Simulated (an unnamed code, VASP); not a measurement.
# TaCl3F: VASP beside the unnamed code

```
CELL_PARAMETERS angstrom
4.02538 0.00000 0.00000
0.00000 4.02538 0.00000
0.00000 0.00000 7.36429
ATOMIC_POSITIONS crystal
Ta 0.50000 0.50000 0.94665
Cl 0.00000 0.00000 0.13877
Cl 0.00000 0.50000 0.77527
Cl 0.50000 0.00000 0.77527
F 0.00000 0.00000 0.53563
```

Alike in both runs: functional PBE; k mesh 3 × 3 × 2; occupations gaussian, width 0.15 eV; no spin polarisation.

The unnamed code relaxed the structure, and its values are those at the end. VASP's run is a single point on that final structure, the one shown.

```csv
,VASP,unnamed code
version,VASP 6.6.1,unnamed code
potentials or method,"VASP PAW PBE potentials, release 64 (Ta_pv, Cl, F)","scalar-relativistic, plane waves, PAW"
plane-wave cutoff (eV),600,420
valence electrons in the cell,39,41
```

VASP gave:

```
gap on the k mesh at the Fermi level (eV) : none
pressure (GPa)                            : -0.1
rms of the force components (eV/Å)        : 0.037
```

Q: Estimate the unnamed code's values.

A: gap on the k mesh at the Fermi level (eV): none; pressure (GPa): 0.0; rms of the force components (eV/Å): 0.031.

A gap of «none» marks a metal or a gap that the smearing closes. VASP's potentials hold 39 valence electrons a cell and the unnamed code's 41, so a difference there can come from the potentials and not from the codes.

The k mesh is coarse, so the values compare programs but aren't converged. Neither program's run includes spin-orbit coupling.

Cost of the runs:

|  | VASP | unnamed code |
| --- | --- | --- |
| wall time | not given | 36 s |
| run on | 1 core | 1 thread |
| processor | Intel Xeon 8481C | Arm Neoverse V1 |
| launch command | `mpirun -np 1 vasp_std > vasp.out` | `dft run input.yaml --threads 1 --pin off --max-ram 2560MiB --backend cpu --events-out ev --progress --plain --runs-dir out` |

Each time is that of a single run on a host shared with other jobs, which can slow it. The unnamed code's time covers its whole relaxation, of 15 steps. The unnamed code was a development build.
